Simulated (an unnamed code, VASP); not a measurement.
CuO in VASP and in the unnamed code

Contents of POSCAR:

```
CuO
1.0
    1.9909680000     -2.1535500000      0.0000000000
    1.9909680000      2.1535500000      0.0000000000
    0.0000000000      0.0000000000      5.1559280000
Cu O
2 2
Direct
    0.0000000000      0.5000000000      0.0000000000
    0.5000000000      0.0000000000      0.5000000000
    0.5000000000      0.5000000000      0.2500000000
    0.5000000000      0.5000000000      0.7500000000
```

File INCAR.step1:

```
PREC = Accurate ; ENCUT = 520
ISMEAR = 0 ; SIGMA = 0.1
LREAL = F ; LASPH = T
NELM = 150 ; ISPIN = 2
MAGMOM = 0.69 0.69 0.36 0.36 ; LMAXMIX = 4
NBANDS = 29 ; GGA = PE
ALGO = Normal ; EDIFF = 1E-4
LWAVE = T ; LCHARG = F
```

Contents of INCAR.step2:

```
PREC = Accurate ; ENCUT = 520
EDIFF = 1E-6 ; ISMEAR = 0
SIGMA = 0.1 ; LREAL = F
LASPH = T ; NELM = 150
ALGO = Normal ; ISIF = 2
LWAVE = F ; LCHARG = F
ISPIN = 2 ; MAGMOM = 0.69 0.69 0.36 0.36
LORBIT = 11 ; LMAXMIX = 4
METAGGA = R2SCAN ; LMIXTAU = T
NBANDS = 29 ; ISTART = 1
```

File KPOINTS:

```
regular mesh
0
Gamma
  8 8 4
```

Input for the unnamed code:

```yaml
crystal:
  lattice:
    - [1.990968, -2.15355, 0.0]
    - [1.990968, 2.15355, 0.0]
    - [0.0, 0.0, 5.155928]
  atoms:
    - { symbol: Cu, position: [0.0, 0.5, 0.0], spin: 0.69 }
    - { symbol: Cu, position: [0.5, 0.0, 0.5], spin: 0.69 }
    - { symbol: O, position: [0.5, 0.5, 0.25], spin: 0.36 }
    - { symbol: O, position: [0.5, 0.5, 0.75], spin: 0.36 }
basis:
  ecutwfc: 500
kpoints:
  mp_grid: { grid: [8, 8, 4] }
hamiltonian:
  xc: r2scan
scf:
  occupations: { method: gaussian, width: 0.1 }
output:
  forces: true
  stress: true
  eigenvalues: true
  populations: true
magnetization:
  spin_polarized: true
```

Alike in both runs: task single point; functional r2SCAN; k mesh 8 × 8 × 4; occupations gaussian, width 0.1 eV; collinear spin.

|  | VASP | unnamed code |
| --- | --- | --- |
| version | VASP 6.6.1 | unnamed code |
| potentials or method | VASP PAW PBE potentials, release 64 (Cu, O) | scalar-relativistic, plane waves, PAW |
| plane-wave cutoff (eV) | 520 | 500 |
| valence electrons in the cell | 34 | 50 |

|  | VASP | unnamed code | unnamed code less VASP |
| --- | --- | --- | --- |
| gap on the k mesh at the Fermi level (eV) | none | none | - |
| pressure (GPa) | -4.0 | -4.1 | -0.10 |
| traceless stress, the component that is largest in VASP (GPa) | 0.71 | 0.14 | -0.565 |
| net moment per atom (μB) | 0.00 | 0.47 | +0.470 |
| size of the moment on the site where the two differ most (μB) | 0.00 | 0.62 | +0.623 |

The net moments are unlike, so the other rows may belong to different states. VASP's potentials were made for PBE, not for r2SCAN. Site moments also hang on the region over which each program counts them. A gap of «none» marks a metal or a gap that the smearing closes. VASP's potentials hold 34 valence electrons a cell and the unnamed code's 50, so a difference there can come from the potentials and not from the codes. The unnamed code's warnings: stability check not made.

Cost of the runs:

- unnamed code: 66 s of wall time on 1 thread of an Intel Xeon at 2.5 GHz (Skylake/Cascade Lake), started by `dft run input.yaml --threads 1 --pin off --max-ram 2560MiB --backend cpu --events-out ev --progress --plain --runs-dir out`.

Each time is that of a single run on a shared host, so it is rough. A time includes anything else that the run computed. The unnamed code was a development build. These times show the scale of the cost.
